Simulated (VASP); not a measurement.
Write the native input for VASP 6.6.1 that does the following.

```
Task                   : relaxation of cell and atoms
Functional             : PBE
Potentials or basis    : VASP PAW PBE potentials, release 64 (Al, Ga_d, Sb)
Cutoff                 : 500 eV
k mesh                 : 12 × 12 × 4
Occupations            : gaussian, width 0.1 eV
Spin                   : no spin polarisation
Dipole correction      : no
Further INCAR settings : ALGO = Normal; EDIFF = 1e-07; IBRION = 2; EDIFFG = -0.01; NSW = 100; ISIF = 3
```

The structure of AlGa3Sb2 lies in POSCAR:

```
AlGa3Sb2
1.0
    4.2995892961      0.0000000000      0.0000000000
   -2.1497946480      3.7235535562      0.0000000000
    0.0000000000      0.0000000000      8.8242928606
Al Ga Sb
1 3 2
Direct
    0.3333333333      0.6666666667      0.5819431064
    0.6666666667      0.3333333333      0.4275907579
    0.6666666667      0.3333333333      0.0851618613
    0.3333333333      0.6666666667      0.9269981085
    0.0000000000      0.0000000000      0.7327281411
    0.0000000000      0.0000000000      0.2455780348
```

The cell was built from a structure type or drawn by symmetry, and may not be a known phase.

These files were run (other wordings do the same):

INCAR

```
PREC     = Accurate       # precision mode
ENCUT    = 500            # plane-wave cutoff, eV
EDIFF    = 1E-7           # SCF threshold, eV
ISMEAR   = 0              # smearing method
SIGMA    = 0.1            # smearing width, eV
LREAL    = F              # projectors in reciprocal space
LASPH    = T              # aspherical terms in the spheres
NELM     = 120            # most SCF steps
ALGO     = Normal         # electronic algorithm
ISIF     = 3              # what is computed and relaxed
LWAVE    = F              # write WAVECAR
LCHARG   = F              # write CHGCAR
GGA      = PE             # functional
IBRION   = 2              # ionic algorithm
NSW      = 100            # ionic steps
EDIFFG   = -0.01          # ionic threshold
GGA_COMPAT= F            
NELMIN   = 4
```

KPOINTS

```
regular mesh
0
Gamma
  12 12 4
```

Potentials or basis: VASP PAW PBE potentials, release 64 (Al, Ga_d, Sb).

Launch:

```sh
$ cat potpaw_PBE.64/Al/POTCAR potpaw_PBE.64/Ga_d/POTCAR potpaw_PBE.64/Sb/POTCAR > POTCAR
$ mpirun -np 1 vasp_std > vasp.out
```

It gave:

* Relaxed volume: 23.64 Å³/atom
* Relaxed cell: a = 4.125 Å, b = 4.125 Å, c = 9.624 Å, α = 90.00°, β = 90.00°, γ = 120.00°
* Space group after relaxing (to 0.1 Å): P3m1 (No. 156)
* Energy gained by relaxing: 24.8 meV/atom
* Ionic steps: 14
* Pressure after relaxing: -0.1 GPa
* Largest force after relaxing: 0.009 eV/Å
* Band gap on the k mesh: zero (bands 26 and 27 overlap by 3.59 eV)

Caveat: spin-orbit coupling is left out, which moves the levels of the heavy elements.

Wall time 26 min on 1 thread of Intel(R) Xeon(R) Platinum 8559C (Emerald Rapids), on a shared host, peak memory 0.44 GiB.
